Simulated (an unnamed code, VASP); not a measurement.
**CaO in VASP and in the unnamed code**

POSCAR

```
CaO
1.0
    2.9029088165      0.0000000000      0.0000000000
    0.0000000000      2.9029088165      0.0000000000
    0.0000000000      0.0000000000      2.9029088165
Ca O
1 1
Direct
    0.0000000000      0.0068896411      0.0000000000
    0.5000000000      0.5000000000      0.5000000000
```

Contents of INCAR.step1:

```
  ALGO = Normal
  EDIFF = 1E-5
  ENCUT = 1480
  GGA = PE
  GGA_COMPAT = False
  ISMEAR = 0
  LASPH = True
  LCHARG = False
  LREAL = False
  LWAVE = True
  NBANDS = 15
  NELM = 120
  PREC = Accurate
  SIGMA = 0.05
```

INCAR.step2

```
  ALGO = Normal
  EDIFF = 1E-6
  ENCUT = 1480
  GGA_COMPAT = False
  ISIF = 2
  ISMEAR = 0
  ISTART = 1
  LASPH = True
  LCHARG = False
  LMIXTAU = True
  LREAL = False
  LWAVE = False
  METAGGA = R2SCAN
  NBANDS = 15
  NELM = 120
  PREC = Accurate
  SIGMA = 0.05
```

File KPOINTS:

```
k-points
0
Gamma
  8 8 8
```

Input for the unnamed code:

```yaml
crystal:
  lattice:
    - [2.9029088165, 0.0, 0.0]
    - [0.0, 2.9029088165, 0.0]
    - [0.0, 0.0, 2.9029088165]
  atoms:
    - { symbol: Ca, position: [0.0, 0.0068896411, 0.0] }
    - { symbol: O, position: [0.5, 0.5, 0.5] }
basis:
  ecutwfc: 500
  ecutrho_ratio: 4
kpoints:
  mp_grid: { grid: [8, 8, 8] }
hamiltonian:
  xc: r2scan
scf:
  occupations: { method: gaussian, width: 0.05 }
output:
  forces: true
  stress: true
  eigenvalues: true
  write_density: true
  write_potential: true
  elf: true
  volumetric_format: npy
```

Alike in both runs: task single point; functional r2SCAN; k mesh 8 × 8 × 8; occupations gaussian, width 0.05 eV; no spin polarisation.

```csv
,VASP,unnamed code
version,VASP 6.6.1,unnamed code
potentials or method,"VASP PAW PBE potentials, release 64 (Ca_sv, O_h)","scalar-relativistic, plane waves, PAW"
plane-wave cutoff (eV),1480,500
valence electrons in the cell,16,16
```

The unnamed code gave:

```
gap on the k mesh at the Fermi level (eV) : 3.28
least direct gap on the mesh (eV)         : 3.58
pressure (GPa)                            : 0.0
rms of the force components (eV/Å)        : 0.011
```

Estimate VASP's values.

gap on the k mesh at the Fermi level (eV): 3.28; least direct gap on the mesh (eV): 3.59; pressure (GPa): 1.1; rms of the force components (eV/Å): 0.014.

VASP's potentials were made for PBE, not for r2SCAN. Atom by atom the forces differ by 0.003 eV/Å (rms over components).

How long it took:

|  | VASP | unnamed code |
| --- | --- | --- |
| wall time | not given | 3.9 s |
| run on | 1 core | 2 threads |
| processor | AMD EPYC 7R13 (Zen 3) | Arm Neoverse V1 |
| launch command | `mpirun -np 1 vasp_std > vasp.out` | `dft run input.yaml --threads 2 --pin off --max-ram 2662MiB --backend cpu --events-out ev --progress --plain --runs-dir out` |

Each time is that of a single run on a host shared with other jobs, which can slow it. A time includes anything else that the run computed. The unnamed code was a development build.
